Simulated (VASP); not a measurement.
# MgI2 (P-3m1) in VASP: single point with LDA

Aim: the single point of MgI2 with LDA.

Everything below comes from runs of VASP 6.6.1. Logs are shortened: lines on timing, memory, paths and dates and some standing lists are left out, and cuts for length are marked.

## (1) The cell of the first run

Symmetry: P-3m1, No. 164, trigonal system. The conventional cell has a = 4.157 Å, b = 4.157 Å, c = 6.873 Å, α = 90.00°, β = 90.00°, γ = 120.00°. Mg (site symmetry -3m) has 6 I at 2.92 Å within 3.8 Å. I (site symmetry 3m) has 3 Mg at 2.92 Å within 3.8 Å.

## (2) Single point, LDA

The input, INCAR:

```
PREC = Accurate
ENCUT = 600
EDIFF = 1E-6
ISMEAR = 0
SIGMA = 0.01
LREAL = False
LASPH = True
NELM = 120
ALGO = Normal
ISIF = 2
LWAVE = False
LCHARG = False
NBANDS = 15
GGA_COMPAT = False
```

The input, KPOINTS:

```
Automatic mesh
0
Gamma
  6 6 2
```

The input, POSCAR:

```
MgI2
1.0
    4.1572130612      0.0000000000      0.0000000000
   -2.0786065306      3.6002521199      0.0000000000
    0.0000000000      0.0000000000      6.8733253065
Mg I
1 2
Direct
    0.0000000000      0.0000000000      0.0000000000
    0.3333333333      0.6666666667      0.2426220900
    0.6666666667      0.3333333333      0.7573779100
```

Potentials or basis: VASP PAW LDA potentials, release 64 (Mg, I).

On the command line:

```console
> cat potpaw_LDA.64/Mg/POTCAR potpaw_LDA.64/I/POTCAR > POTCAR
> mpirun -np 1 vasp_std > vasp.out
```

OUTCAR:

```text
PREC = Accurate
   ENCUT = 600
   EDIFF = 1E-6
   ISMEAR = 0
   LREAL = False
   LASPH = True
   NELM = 120
   ISIF = 2

 ion  position               nearest neighbor table
   1  0.000  0.000  0.000-   2 2.92   3 2.92   2 2.92   3 2.92   3 2.92   2 2.92
   2  0.333  0.667  0.243-   1 2.92   1 2.92   1 2.92
   3  0.667  0.333  0.757-   1 2.92   1 2.92   1 2.92

  LATTYP: Found a hexagonal cell.
 ALAT       =     4.1572130612
 C/A-ratio  =     1.6533493004

  Lattice vectors:

 A1 = (   4.1572130612,   0.0000000000,   0.0000000000)
 A2 = (  -2.0786065306,   3.6002521199,   0.0000000000)
 A3 = (   0.0000000000,   0.0000000000,   6.8733253065)

Analysis of symmetry for initial positions (statically):
=====================================================================
 Subroutine PRICEL returns:
 Original cell was already a primitive cell.

 Routine SETGRP: Setting up the symmetry group for a
 hexagonal supercell.

 Subroutine GETGRP returns: Found 12 space group operations
 (whereof 12 operations were pure point group operations)
 out of a pool of 24 trial point group operations.

The static configuration has the point symmetry D_3d.

Analysis of symmetry for dynamics (positions and initial velocities):
=====================================================================
 Subroutine PRICEL returns:
 Original cell was already a primitive cell.

 Routine SETGRP: Setting up the symmetry group for a
 hexagonal supercell.

 Subroutine GETGRP returns: Found 12 space group operations
 (whereof 12 operations were pure point group operations)
 out of a pool of 24 trial point group operations.

The dynamic configuration has the point symmetry D_3d.

 Subroutine INISYM returns: Found 12 space group operations
 (whereof 12 operations are pure point group operations),
 and found     1 'primitive' translations

----------------------------------------------------------------------------------------

                                     Primitive cell

  volume of cell :     102.8732

  direct lattice vectors                    reciprocal lattice vectors
     4.157213061  0.000000000  0.000000000     0.240545766  0.138879163  0.000000000
    -2.078606531  3.600252120  0.000000000     0.000000000  0.277758325  0.000000000
     0.000000000  0.000000000  6.873325306     0.000000000  0.000000000  0.145489986

  length of vectors
     4.157213061  4.157213061  6.873325306     0.277758325  0.277758325  0.145489986

  position of ions in fractional coordinates (direct lattice)
     0.000000000  0.000000000  0.000000000
     0.333333333  0.666666667  0.242622090
     0.666666667  0.333333333  0.757377910

  ion indices of the primitive-cell ions
   primitive index   ion index
                 1           1
                 2           2
                 3           3

----------------------------------------------------------------------------------------

 KPOINTS: Automatic mesh

Automatic generation of k-mesh.
 Grid dimensions read from file:
 generate k-points for:    6    6    2

 Generating k-lattice:

  Cartesian coordinates                     Fractional coordinates (reciprocal lattice)
     0.040090961  0.023146527  0.000000000     0.166666667  0.000000000  0.000000000
     0.000000000  0.046293054  0.000000000     0.000000000  0.166666667  0.000000000
     0.000000000  0.000000000  0.072744993     0.000000000  0.000000000  0.500000000

  Length of vectors
     0.046293054  0.046293054  0.072744993

  Shift w.r.t. Gamma in fractional coordinates (k-lattice)
     0.000000000  0.000000000  0.000000000

 Subroutine IBZKPT returns following result:
 ===========================================

 Found     14 irreducible k-points:

 Following reciprocal coordinates:
            Coordinates               Weight
  0.000000  0.000000  0.000000      1.000000
  0.166667 -0.000000  0.000000      6.000000
  0.333333 -0.000000  0.000000      6.000000
  0.500000 -0.000000  0.000000      3.000000
  0.166667  0.166667  0.000000      6.000000
  0.333333  0.166667  0.000000     12.000000
  0.333333  0.333333  0.000000      2.000000
  0.000000  0.000000  0.500000      1.000000
  0.166667 -0.000000  0.500000      6.000000
  0.333333 -0.000000  0.500000      6.000000
  0.500000 -0.000000  0.500000      3.000000
  0.166667  0.166667  0.500000      6.000000
  0.333333  0.166667  0.500000     12.000000
  0.333333  0.333333  0.500000      2.000000
   k-points           NKPTS =     14   k-points in BZ     NKDIM =     14   number of bands    NBANDS=     15
   number of dos      NEDOS =    301   number of ions     NIONS =      3
   total plane-waves  NPLWV =  72576
   dimension x,y,z NGX =    36 NGY =   36 NGZ =   56
   dimension x,y,z NGXF=    72 NGYF=   72 NGZF=  112
   ions per type =               1   2
   NGX,Y,Z   is equivalent  to a cutoff of  14.40, 14.40, 13.54 a.u.
   NGXF,Y,Z  is equivalent  to a cutoff of  28.79, 28.79, 27.09 a.u.
 SYSTEM =  unknown system
   PREC   = accura    normal or accurate (medium, high low for compatibility)
   ISTART =      0    job   : 0-new  1-cont  2-samecut
   ICHARG =      2    charge: 1-file 2-atom 10-const
   ISPIN  =      1    spin polarized calculation?
   LNONCOLLINEAR =      F non collinear calculations
   LSORBIT =      F    spin-orbit coupling
   LASPH  =      T    aspherical Exc in radial PAW
   ENCUT  =  600.0 eV  44.10 Ry    6.64 a.u.   8.30  8.30 13.73*2*pi/ulx,y,z
   NELM   =    120;   NELMIN=  2; NELMDL= -5     # of ELM steps
   EDIFF  = 0.1E-05   stopping-criterion for ELM
   LREAL  =      F    real-space projection
   EDIFFG = 0.1E-04   stopping-criterion for IOM
   NSW    =      0    number of steps for IOM
   IBRION =     -1    ionic relax: 0-MD 1-quasi-New 2-CG
   NFREE  =      0    steps in history (QN), initial steepest desc. (CG)
   ISIF   =      2    stress and relaxation
   ISYM   =      2    0-nonsym 1-usesym 2-fastsym
   POTIM  = 0.5000    time-step for ionic-motion
   TEBEG  =    0.0;   TEEND  =   0.0 temperature during run
   PSTRESS=    0.0 pullay stress
   NELECT =      16.0000    total number of electrons
   NUPDOWN=      -1.0000    fix difference up-down
   EMIN   =  10.00;   EMAX   =-10.00  energy-range for DOS
   EFERMI =   0.00;   METHOD = LEGACY
   ISMEAR =     0;   SIGMA  =   0.01  broadening in eV -4-tet -1-fermi 0-gaus
   EFERMI_NEDOS =   21; number of points for ismear=-14 and -15
   IALGO  =     38    algorithm
   IMIX   =      4    mixing-type and parameters
     AMIX     =   0.40;   BMIX     =  1.00
     AMIX_MAG =   1.60;   BMIX_MAG =  1.00
  volume/ion in A,a.u.               =      34.29       231.41
  Fermi-wavevector in a.u.,A,eV,Ry     =   0.880402  1.663718 10.545969  0.775107
  Thomas-Fermi vector in A             =   2.000757
   LORBIT       =      0    0 simple, 1 ext, 2 COOP (PROOUT), +10 PAW based schemes
   GGA     = CA    functional components
   LHFCALC =     F    Hartree Fock is set to
   AEXX    =    0.0000 exact exchange contribution
   IVDW    =     0    specifies the selected vdW correction
   LEPSILON=     F    determine dielectric tensor
   LRPA    =     F    only Hartree local field effects (RPA)
 non-spin polarized calculation
 Gauss-broadening in eV      SIGMA  =   0.01
  energy-cutoff  :      600.00
  volume of cell :      102.87
 maximum number of plane-waves:      3450
 NGX is ok and might be reduce to    36

 number of electron      16.0000001 magnetization

 Free energy of the ion-electron system (eV)
  ---------------------------------------------------
  ext. energy  EPLUGINS =         0.00000000
  ---------------------------------------------------
  free energy    TOTEN  =        -9.06506517 eV

  energy without entropy =       -9.06506517  energy(sigma->0) =       -9.06506517

 E-fermi :   2.1858     XC(G=0):  -8.5410

 val. band max:        2.1322832282   @ k =   0.0000   0.0000   0.0000
 cond. band min:       5.4902474952   @ k =   0.5000  -0.0000   0.5000
 fundamental gap:      3.3579642670
 Fermi energy:         2.1858185876

 k-point     1 :       0.0000    0.0000    0.0000
  band No.  band energies     occupation
      1     -10.0004      2.00000
      2      -9.2915      2.00000
      3      -1.4612      2.00000
      4       1.6643      2.00000
      5       1.6643      2.00000
      6       2.0453      2.00000
      7       2.0453      2.00000
      8       2.1323      2.00000
      9       5.5495      0.00000
     10       6.7175      0.00000
     11       8.7009      0.00000
     12       8.7009      0.00000
     13       9.4975      0.00000
     14      10.2114      0.00000
     15      10.2114      0.00000

 k-point     2 :       0.1667   -0.0000    0.0000
  band No.  band energies     occupation
      1      -9.8597      2.00000
      2      -9.2206      2.00000
      3      -1.2642      2.00000
      4       0.6533      2.00000
      5       1.1667      2.00000
      6       1.3492      2.00000
      7       1.9918      2.00000
      8       2.0315      2.00000
      9       6.4774      0.00000
     10       7.3511      0.00000
     11       8.1695      0.00000
     12       9.0623      0.00000
     13       9.2223      0.00000
     14       9.9816      0.00000
     15      10.5950      0.00000
[... 185 lines left out ...]
      3      -1.3512      2.00000
      4      -0.8769      2.00000
      5       0.1570      2.00000
      6       0.5554      2.00000
      7       1.4089      2.00000
      8       1.5373      2.00000
      9       6.2506      0.00000
     10       7.5407      0.00000
     11       8.2591      0.00000
     12       8.8746      0.00000
     13       9.1017      0.00000
     14      10.1908      0.00000
     15      11.2123      0.00000

 k-point    14 :       0.3333    0.3333    0.5000
  band No.  band energies     occupation
      1      -9.1179      2.00000
      2      -9.1179      2.00000
      3      -1.0845      2.00000
      4      -0.6803      2.00000
      5      -0.6803      2.00000
      6      -0.1221      2.00000
      7       1.5754      2.00000
      8       1.5754      2.00000
      9       6.7931      0.00000
     10       7.7351      0.00000
     11       7.7351      0.00000
     12       9.2413      0.00000
     13      10.2737      0.00000
     14      10.6114      0.00000
     15      10.7970      0.00000

------------------------ aborting loop because EDIFF is reached ----------------------------------------

  FORCE on cell =-STRESS in cart. coord.  units (eV):
  Direction    XX          YY          ZZ          XY          YZ          ZX
  --------------------------------------------------------------------------------------
  -------------------------------------------------------------------------------------
  Total       -1.0989477     -1.0989477     -0.9238198     -0.0000000     -0.0000000      0.0000000
  in kB      -17.1153395    -17.1153395    -14.3878451     -0.0000000     -0.0000000      0.0000000
  external PRESSURE =     -16.2061747 kB  Pullay stress =       0.0000000 kB

 VOLUME and BASIS-vectors are now :
 -----------------------------------------------------------------------------
  energy-cutoff  :      600.00
  volume of cell :      102.87
      direct lattice vectors                 reciprocal lattice vectors
     4.157213061  0.000000000  0.000000000     0.240545766  0.138879163  0.000000000
    -2.078606531  3.600252120  0.000000000     0.000000000  0.277758325  0.000000000
     0.000000000  0.000000000  6.873325306     0.000000000  0.000000000  0.145489986

 POSITION                                       TOTAL-FORCE (eV/Angst)
 -----------------------------------------------------------------------------------
      0.00000      0.00000      0.00000        -0.000000      0.000000      0.000000
     -0.00000      2.40017      1.66762        -0.000000      0.000000     -0.163543
      2.07861      1.20008      5.20570         0.000000      0.000000      0.163543
 -----------------------------------------------------------------------------------
    total drift:                                0.000000      0.000000     -0.000000

  FREE ENERGIE OF THE ION-ELECTRON SYSTEM (eV)
  ---------------------------------------------------
  free  energy   TOTEN  =        -9.0650651705 eV

  energy  without entropy=       -9.0650651705  energy(sigma->0) =       -9.06506517
```

It took 40 s on 1 thread of Intel Xeon 8259CL, shared host; peak memory 0.22 GiB.

What came out:

- Free energy: -9.0651 eV
- Pressure: -1.6 GPa
- Largest force: 0.164 eV/Å
- Band gap on the k mesh: 3.36 eV (least direct gap 3.42 eV)

Forces in eV/Å, atoms in the order of the input:
```
Mg   0.000  0.000  0.000
I    0.000  0.000 -0.164
I    0.000  0.000  0.164
```

Levels at points of the mesh, in eV from the valence-band top:
```csv
k point,band 4,band 5,band 6,band 7,band 8,band 9,band 10,band 11,band 12,band 13
"(0.00, 0.00, 0.00)",-0.47,-0.47,-0.09,-0.09,0.00,3.42,4.59,6.57,6.57,7.37
"(0.50, 0.00, 0.00)",-2.85,-1.90,-1.41,-0.94,-0.47,3.47,5.14,5.35,6.82,7.88
"(0.00, 0.00, 0.50)",-1.51,-0.37,-0.37,-0.19,-0.19,4.44,4.66,6.39,6.39,7.73
"(0.50, 0.00, 0.50)",-3.25,-1.23,-1.15,-0.82,-0.72,3.36,5.01,5.57,5.91,7.61
```

Caveat: the k points lie up to 0.46 Å⁻¹ apart; spin-orbit coupling is left out, which moves the levels of the heavy elements. A k mesh can miss the band edges.
